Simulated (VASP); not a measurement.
# AgS (F-43m) in VASP: notebook, part 2 of 2

VASP 6.6.1. The steps go on from the part before.

## 3. Single point, PBEsol

Contents of INCAR:

```
SYSTEM = AgS
PREC     = Accurate       ! precision mode
ENCUT    = 500            ! plane-wave cutoff, eV
EDIFF    = 1E-6           ! SCF threshold, eV
ISMEAR   = -1             ! smearing method
SIGMA    = 0.1            ! smearing width, eV
LREAL    = .False.        ! projectors in reciprocal space
LASPH    = .True.         ! aspherical terms in the spheres
NELM     = 120            ! most SCF steps
ALGO     = Normal         ! electronic algorithm
ISIF     = 2              ! what is computed and relaxed
LWAVE    = .False.        ! write WAVECAR
LCHARG   = .False.        ! write CHGCAR
GGA      = PS             ! functional
NBANDS   = 16             ! bands
GGA_COMPAT= .False.
```

Contents of KPOINTS:

```
Automatic mesh
0
Gamma
  6 6 6
  0 0 0
```

Contents of POSCAR:

```
AgS
1.0
    0.0000000000      2.7146330000      2.7146330000
    2.7146330000      0.0000000000      2.7146330000
    2.7146330000      2.7146330000      0.0000000000
Ag S
1 1
Direct
    0.0000000000      0.0000000000      0.0000000000
    0.2500000000      0.2500000000      0.2500000000
```

Potentials or basis: VASP PAW PBE potentials, release 64 (Ag, S).

Launch:

```bash
> cat potpaw_PBE.64/Ag/POTCAR potpaw_PBE.64/S/POTCAR > POTCAR
> mpirun -np 1 vasp_std > vasp.out
```

OUTCAR:

```text
SYSTEM = AgS
   PREC = Accurate
   ENCUT = 500
   EDIFF = 1E-6
   ISMEAR = -1
   LREAL = .False.
   LASPH = .True.
   NELM = 120
   ISIF = 2
   GGA = PS

 ion  position               nearest neighbor table
   1  0.000  0.000  0.000-   2 2.35   2 2.35   2 2.35   2 2.35
   2  0.250  0.250  0.250-   1 2.35   1 2.35   1 2.35   1 2.35

  LATTYP: Found a face centered cubic cell.
 ALAT       =     5.4292660000

  Lattice vectors:

 A1 = (   0.0000000000,   2.7146330000,   2.7146330000)
 A2 = (   2.7146330000,   0.0000000000,   2.7146330000)
 A3 = (   2.7146330000,   2.7146330000,   0.0000000000)

Analysis of symmetry for initial positions (statically):
=====================================================================
 Subroutine PRICEL returns:
 Original cell was already a primitive cell.

 Routine SETGRP: Setting up the symmetry group for a
 face centered cubic supercell.

 Subroutine GETGRP returns: Found 24 space group operations
 (whereof 24 operations were pure point group operations)
 out of a pool of 48 trial point group operations.

The static configuration has the point symmetry T_d .

Analysis of symmetry for dynamics (positions and initial velocities):
=====================================================================
 Subroutine PRICEL returns:
 Original cell was already a primitive cell.

 Routine SETGRP: Setting up the symmetry group for a
 face centered cubic supercell.

 Subroutine GETGRP returns: Found 24 space group operations
 (whereof 24 operations were pure point group operations)
 out of a pool of 48 trial point group operations.

The dynamic configuration has the point symmetry T_d .

 Subroutine INISYM returns: Found 24 space group operations
[... 99 lines left out ...]
   NELECT =      17.0000    total number of electrons
   NUPDOWN=      -1.0000    fix difference up-down
   EMIN   =  10.00;   EMAX   =-10.00  energy-range for DOS
   EFERMI =   0.00;   METHOD = LEGACY
   ISMEAR =    -1;   SIGMA  =   0.10  broadening in eV -4-tet -1-fermi 0-gaus
   EFERMI_NEDOS =   21; number of points for ismear=-14 and -15
   IALGO  =     38    algorithm
   IMIX   =      4    mixing-type and parameters
     AMIX     =   0.40;   BMIX     =  1.00
     AMIX_MAG =   1.60;   BMIX_MAG =  1.00
  volume/ion in A,a.u.               =      20.00       135.00
  Fermi-wavevector in a.u.,A,eV,Ry     =   1.230750  2.325781 20.609381  1.514747
  Thomas-Fermi vector in A             =   2.365587
   LORBIT       =      0    0 simple, 1 ext, 2 COOP (PROOUT), +10 PAW based schemes
   GGA     = PS    functional components
   LHFCALC =     F    Hartree Fock is set to
   AEXX    =    0.0000 exact exchange contribution
   IVDW    =     0    specifies the selected vdW correction
   LEPSILON=     F    determine dielectric tensor
   LRPA    =     F    only Hartree local field effects (RPA)
 non-spin polarized calculation
  energy-cutoff  :      500.00
  volume of cell :       40.01
 maximum number of plane-waves:      1032
   NGX = 13   NGY = 13   NGZ = 13

 number of electron      17.0000002 magnetization

 Free energy of the ion-electron system (eV)
  ---------------------------------------------------
  ext. energy  EPLUGINS =         0.00000000
  ---------------------------------------------------
  free energy    TOTEN  =        -7.33804113 eV

  energy without entropy =       -7.28322166  energy(sigma->0) =       -7.31063140

 E-fermi :   5.0715     XC(G=0): -10.4371

 val. band max:        4.9273502964   @ k =   0.3333   0.1667   0.0000
 cond. band min:       5.0737275998   @ k =   0.3333   0.1667   0.0000
 fundamental gap:      0.1463773034
 Fermi energy:         5.0714982519

 k-point     1 :       0.0000    0.0000    0.0000
  band No.  band energies     occupation
      1      -8.5295      2.00000
      2      -0.8589      2.00000
      3      -0.8589      2.00000
      4      -0.8589      2.00000
      5       0.8569      2.00000
      6       0.8569      2.00000
[... 281 lines left out ...]
      3       0.0511      2.00000
      4       0.1325      2.00000
      5       0.8835      2.00000
      6       1.5724      2.00000
[... 8 lines left out ...]
     15      19.5507      0.00000
     16      19.6846      0.00000

------------------------ aborting loop because EDIFF is reached ----------------------------------------

  FORCE on cell =-STRESS in cart. coord.  units (eV):
  Direction    XX          YY          ZZ          XY          YZ          ZX
  --------------------------------------------------------------------------------------
  -------------------------------------------------------------------------------------
  Total        1.8829237      1.8829237      1.8829237     -0.0000000      0.0000000     -0.0000000
  in kB       75.4014898     75.4014898     75.4014898     -0.0000000      0.0000000     -0.0000000
  external PRESSURE =      75.4014898 kB  Pullay stress =       0.0000000 kB

 VOLUME and BASIS-vectors are now :
 -----------------------------------------------------------------------------
  energy-cutoff  :      500.00
  volume of cell :       40.01
      direct lattice vectors                 reciprocal lattice vectors
     0.000000000  2.714633000  2.714633000    -0.184186960  0.184186960  0.184186960
     2.714633000  0.000000000  2.714633000     0.184186960 -0.184186960  0.184186960
     2.714633000  2.714633000  0.000000000     0.184186960  0.184186960 -0.184186960

 POSITION                                       TOTAL-FORCE (eV/Angst)
 -----------------------------------------------------------------------------------
      0.00000      0.00000      0.00000        -0.000000     -0.000000     -0.000000
      1.35732      1.35732      1.35732         0.000000      0.000000      0.000000
 -----------------------------------------------------------------------------------
    total drift:                               -0.000000     -0.000000     -0.000000

  FREE ENERGIE OF THE ION-ELECTRON SYSTEM (eV)
  ---------------------------------------------------
  free  energy   TOTEN  =        -7.3380411303 eV

  energy  without entropy=       -7.2832216642  energy(sigma->0) =       -7.31063140
```

Run time: 8.4 s. Hardware: 1 thread of Intel Xeon (Emerald Rapids), shared host; peak memory 0.16 GiB.

Results:

```
Free energy            : -7.3380 eV
Pressure               : 7.5 GPa
Band gap on the k mesh : zero (an odd number of electrons rules out a gap without spin polarisation)
```

Caveat: the cell stands under pressure; the PAW data sets were made with another functional, which shifts forces and pressure a little; an odd number of electrons without spin polarisation forces a metal; a magnetic or distorted state may lie lower.

The gap in the log of VASP goes by the Fermi energy; the results here count the filled bands.